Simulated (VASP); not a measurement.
# Co (Fd-3m) in VASP: a series of runs

Co is run at these levels: PBEsol; tasks: relaxation of cell and atoms, single point.

Program: VASP 6.6.1. These are calculated values, not measurements. Logs are shortened: lines on timing, memory, paths and dates and some standing lists are left out, and cuts for length are marked.

### Step 1. The cell of the first run

It takes space group Fd-3m (No. 227, cubic). Conventional cell: a = 6.435 Å, b = 6.435 Å, c = 6.435 Å, α = 90.00°, β = 90.00°, γ = 90.00°. Co (site symmetry -43m) has 16 Co at 2.67 to 2.79 Å within 3.5 Å. Co (site symmetry -3m) has 12 Co at 2.28 to 2.67 Å within 3.0 Å.

This isn't the form of Co at room conditions, which is hcp.

### Step 2. Relaxation of cell and atoms, PBEsol, collinear spin, ferromagnetic start

INCAR

```
SYSTEM = Co
ALGO = Normal
EDIFF = 1E-7
EDIFFG = -0.01
ENCUT = 600
GGA = PS
IBRION = 2
ISIF = 3
ISMEAR = 0
ISPIN = 2
KPAR = 2
LASPH = .True.
LCHARG = .False.
LMAXMIX = 4
LORBIT = 11
LREAL = .False.
LWAVE = .False.
MAGMOM = 1.98 1.98 1.91 1.91 1.91 1.91
NELM = 150
NSW = 100
PREC = Accurate
SIGMA = 0.1
```

KPOINTS

```
k-points
0
Gamma
  10 10 10
  0 0 0
```

POSCAR

```
Co
1.0
    0.0000000000      3.2173717600      3.2173717600
    3.2173717600      0.0000000000      3.2173717600
    3.2173717600      3.2173717600      0.0000000000
Co
6
Direct
    0.2500000000      0.2500000000      0.2500000000
    0.0000000000      0.0000000000      0.0000000000
    0.6250000000      0.6250000000      0.1250000000
    0.6250000000      0.1250000000      0.6250000000
    0.1250000000      0.6250000000      0.6250000000
    0.6250000000      0.6250000000      0.6250000000
```

Potentials or basis: VASP PAW PBE potentials, release 64 (Co).

Command:

```bash
cat potpaw_PBE.64/Co/POTCAR > POTCAR
mpirun -np 2 vasp_std > vasp.out
```

OUTCAR:

```text
SYSTEM = Co
   EDIFF = 1E-7
   EDIFFG = -0.01
   ENCUT = 600
   GGA = PS
   IBRION = 2
   ISIF = 3
   ISMEAR = 0
   ISPIN = 2
   LASPH = .True.
   LORBIT = 11
   LREAL = .False.
   NELM = 150
   NSW = 100
   PREC = Accurate

 ion  position               nearest neighbor table
   1  0.250  0.250  0.250-   4 2.67   5 2.67   3 2.67   5 2.67   3 2.67   4 2.67   5 2.67   3 2.67
                             6 2.67   4 2.67   6 2.67   6 2.67   2 2.79   2 2.79   2 2.79   2 2.79
   2  0.000  0.000  0.000-   3 2.67   4 2.67   3 2.67   5 2.67   4 2.67   5 2.67   6 2.67   6 2.67
                             6 2.67   3 2.67   4 2.67   5 2.67   1 2.79   1 2.79   1 2.79   1 2.79
   3  0.625  0.625  0.125-   6 2.28   4 2.28   5 2.28   6 2.28   4 2.28   5 2.28   2 2.67   1 2.67
                             2 2.67   1 2.67   1 2.67   2 2.67
   4  0.625  0.125  0.625-   6 2.28   3 2.28   3 2.28   5 2.28   6 2.28   5 2.28   2 2.67   1 2.67
                             2 2.67   1 2.67   1 2.67   2 2.67
   5  0.125  0.625  0.625-   6 2.28   3 2.28   4 2.28   3 2.28   4 2.28   6 2.28   1 2.67   2 2.67
                             1 2.67   2 2.67   1 2.67   2 2.67
   6  0.625  0.625  0.625-   3 2.28   4 2.28   5 2.28   3 2.28   4 2.28   5 2.28   2 2.67   1 2.67
                             2 2.67   1 2.67   2 2.67   1 2.67

  LATTYP: Found a face centered cubic cell.
 ALAT       =     6.4347435200

  Lattice vectors:

 A1 = (   0.0000000000,   3.2173717600,   3.2173717600)
 A2 = (   3.2173717600,   0.0000000000,   3.2173717600)
 A3 = (   3.2173717600,   3.2173717600,   0.0000000000)

Analysis of symmetry for initial positions (statically):
=====================================================================
 Subroutine PRICEL returns:
 Original cell was already a primitive cell.

 Routine SETGRP: Setting up the symmetry group for a
 face centered cubic supercell.

 Subroutine GETGRP returns: Found 48 space group operations
 (whereof 24 operations were pure point group operations)
 out of a pool of 48 trial point group operations.

The static configuration has the point symmetry T_d .
 The point group associated with its full space group is O_h .

Analysis of symmetry for dynamics (positions and initial velocities):
=====================================================================
 Subroutine PRICEL returns:
 Original cell was already a primitive cell.

 Routine SETGRP: Setting up the symmetry group for a
 face centered cubic supercell.

 Subroutine GETGRP returns: Found 48 space group operations
 (whereof 24 operations were pure point group operations)
 out of a pool of 48 trial point group operations.

The dynamic configuration has the point symmetry T_d .
 The point group associated with its full space group is O_h .

Analysis of structural, dynamic, and magnetic symmetry:
=====================================================================
 Subroutine PRICEL returns:
 Original cell was already a primitive cell.
[... 145 lines left out ...]
   IVDW    =     0    specifies the selected vdW correction
   LEPSILON=     F    determine dielectric tensor
   LRPA    =     F    only Hartree local field effects (RPA)
 conjugate gradient relaxation of ions
 spin polarized calculation
 Gauss-broadening in eV      SIGMA  =   0.10
  energy-cutoff  :      600.00
  volume of cell :       66.61
 maximum number of plane-waves:      2252
   NGX = 19   NGY = 19   NGZ = 19

--------------------------------------- Ionic step        1  -------------------------------------------

 number of electron      54.0000036 magnetization       9.4975600

 number of electron      54.0000036 magnetization      10.2854432

 Free energy of the ion-electron system (eV)
  ---------------------------------------------------
  ext. energy  EPLUGINS =         0.00000000
  ---------------------------------------------------
  free energy    TOTEN  =       -45.07105977 eV

  energy without entropy =      -45.03620405  energy(sigma->0) =      -45.05363191

------------------------ aborting loop because EDIFF is reached ----------------------------------------

  FORCE on cell =-STRESS in cart. coord.  units (eV):
  Direction    XX          YY          ZZ          XY          YZ          ZX
  --------------------------------------------------------------------------------------
  -------------------------------------------------------------------------------------
  Total       -1.2742965     -1.2742965     -1.2742965      0.0000000      0.0000000     -0.0000000
  in kB      -30.6511895    -30.6511895    -30.6511895      0.0000000      0.0000000     -0.0000000
  external PRESSURE =     -30.6511895 kB  Pullay stress =       0.0000000 kB
[... 67 lines left out ...]
--------------------------------------- Ionic step        3  -------------------------------------------

 number of electron      54.0000027 magnetization      10.2384573

 Free energy of the ion-electron system (eV)
  ---------------------------------------------------
  ext. energy  EPLUGINS =         0.00000000
  ---------------------------------------------------
  free energy    TOTEN  =       -45.08030877 eV

  energy without entropy =      -45.04579288  energy(sigma->0) =      -45.06305082

 E-fermi :  10.2909     XC(G=0): -13.4913

 val. band max:       10.2883304666   @ k =  -0.4000   0.2000   0.0000
 cond. band min:      10.2947785526   @ k =   0.4000   0.3000   0.0000
 fundamental gap:      0.0064480860
 Fermi energy:        10.2908630189

 spin component 1

 k-point     1 :       0.0000    0.0000    0.0000
  band No.  band energies     occupation
      1       0.9785      1.00000
      2       3.7851      1.00000
      3       4.9992      1.00000
      4       4.9992      1.00000
      5       4.9992      1.00000
      6       5.6644      1.00000
[... 973 lines left out ...]
     37      19.1968      0.00000
     38      19.4885      0.00000

 [... further k-points ...]

 spin component 2

 k-point     1 :       0.0000    0.0000    0.0000
  band No.  band energies     occupation
      1       1.0955      1.00000
      2       4.9340      1.00000
      3       6.2167      1.00000
      4       6.2167      1.00000
      5       6.2167      1.00000
      6       6.9029      1.00000
[... 1008 lines left out ...]
  FREE ENERGIE OF THE ION-ELECTRON SYSTEM (eV)
  ---------------------------------------------------
  free  energy   TOTEN  =       -45.0803087654 eV

  energy  without entropy=      -45.0457928789  energy(sigma->0) =      -45.06305082

 reached required accuracy - stopping structural energy minimisation

 total charge

# of ion       s       p       d       tot
------------------------------------------
    1        0.404   0.425   7.193   8.022
    2        0.404   0.425   7.193   8.022
    3        0.551   0.603   7.322   8.476
    4        0.551   0.603   7.322   8.476
    5        0.551   0.603   7.322   8.476
    6        0.551   0.603   7.322   8.476
--------------------------------------------------
tot          3.012   3.263  43.671  49.946

 magnetization (x)

# of ion       s       p       d       tot
------------------------------------------
    1       -0.007  -0.037   1.814   1.770
    2       -0.007  -0.037   1.814   1.770
    3       -0.009  -0.048   1.744   1.687
    4       -0.009  -0.048   1.744   1.687
    5       -0.009  -0.048   1.744   1.687
    6       -0.009  -0.048   1.744   1.687
--------------------------------------------------
tot         -0.048  -0.265  10.603  10.289
```

Run time: 3.5 min. Hardware: 2 MPI ranks of Intel Xeon 6975P-C (Granite Rapids), shared host; peak memory 0.37 GiB.

Results:

```
Free energy                                           : -45.0803 eV
Relaxed volume                                        : 10.94 Å³/atom
Relaxed cell                                          : a = 4.528 Å, b = 4.528 Å, c = 4.528 Å, α = 60.00°, β = 60.00°, γ = 60.00°
Space group after relaxing (to 0.1 Å)                 : Fd-3m (No. 227)
Energy gained by relaxing                             : 1.5 meV/atom
Ionic steps                                           : 3
Pressure after relaxing                               : 0.0 GPa
Net moment                                            : 10.24 μB per cell
Site moments                                          : Co +1.77, +1.69 (each value once) μB
Valence electrons inside the program's atomic spheres : Co 8.02, 8.48 (each value once)
```

The path:
```csv
step,energy change (eV),largest force (eV/Å),pressure (GPa),volume (Å³)
1,0.0000,0.0000,-3.07,66.61
2,0.0032,0.0000,3.79,64.58
3,-0.0092,0.0000,0.03,65.66
```

Final structure:
```cif
data_structure
_symmetry_space_group_name_H-M 'P 1'
_symmetry_Int_Tables_number 1
_cell_length_a 4.5283
_cell_length_b 4.5283
_cell_length_c 4.5283
_cell_angle_alpha 60.000
_cell_angle_beta 60.000
_cell_angle_gamma 60.000
_cell_volume 65.66
loop_
_atom_site_label
_atom_site_type_symbol
_atom_site_fract_x
_atom_site_fract_y
_atom_site_fract_z
_atom_site_occupancy
Co1 Co 0.25000 0.25000 0.25000 1
Co2 Co 0.00000 0.00000 0.00000 1
Co3 Co 0.62500 0.62500 0.12500 1
Co4 Co 0.62500 0.12500 0.62500 1
Co5 Co 0.12500 0.62500 0.62500 1
Co6 Co 0.62500 0.62500 0.62500 1
```

Caveat: the PAW data sets were made with another functional, which shifts forces and pressure a little.

### Step 3. Single point, PBEsol

INCAR

```
  PREC = Accurate
  ENCUT = 690
  EDIFF = 1E-6
  ISMEAR = 0
  SIGMA = 0.1
  LREAL = F
  LASPH = T
  NELM = 120
  ALGO = Normal
  ISIF = 2
  LWAVE = F
  LCHARG = F
  GGA = PS
  NBANDS = 24
  GGA_COMPAT = F
```

KPOINTS

```
regular mesh
0
Gamma
  20 20 20
```

POSCAR

```
Co
1.0
    0.0000000000      2.4212905542      2.4212905542
    2.4212905542      0.0000000000      2.4212905542
    2.4212905542      2.4212905542      0.0000000000
Co
2
Direct
    0.0000000000      0.0000000000      0.0000000000
    0.2500000000      0.2500000000      0.2500000000
```

Potentials or basis: VASP PAW PBE potentials, release 64 (Co_sv).

Command:

```bash
cat potpaw_PBE.64/Co_sv/POTCAR > POTCAR
mpirun -np 1 vasp_std > vasp.out
```

Wall time 4.6 min (1 thread of Intel Xeon 6975P-C (Granite Rapids), shared host); peak memory 0.32 GiB.

It converged, with:

```yaml
Free_energy: -12.7469 eV
Pressure: -0.8 GPa
Band_gap_on_the_k_mesh: zero (bands 17 and 18 overlap by 0.89 eV)
```

Levels at points of the mesh, in eV from the Fermi level:
```csv
k point,band 14,band 15,band 16,band 17,band 18,band 19,band 20,band 21
"(0.00, 0.00, 0.00)",-3.07,-1.14,-1.14,-1.14,0.31,0.31,13.67,13.67
"(0.50, 0.00, 0.00)",-3.07,-1.66,-0.64,-0.64,0.08,0.08,1.54,10.02
"(0.50, 0.50, 0.00)",-2.13,-1.43,-1.43,0.26,0.26,1.91,1.91,4.94
```

Caveat: the PAW data sets were made with another functional, which shifts forces and pressure a little; the run has no spin polarisation. Spin polarisation is off, so any magnetic state and its effect on volume and gap are missing.
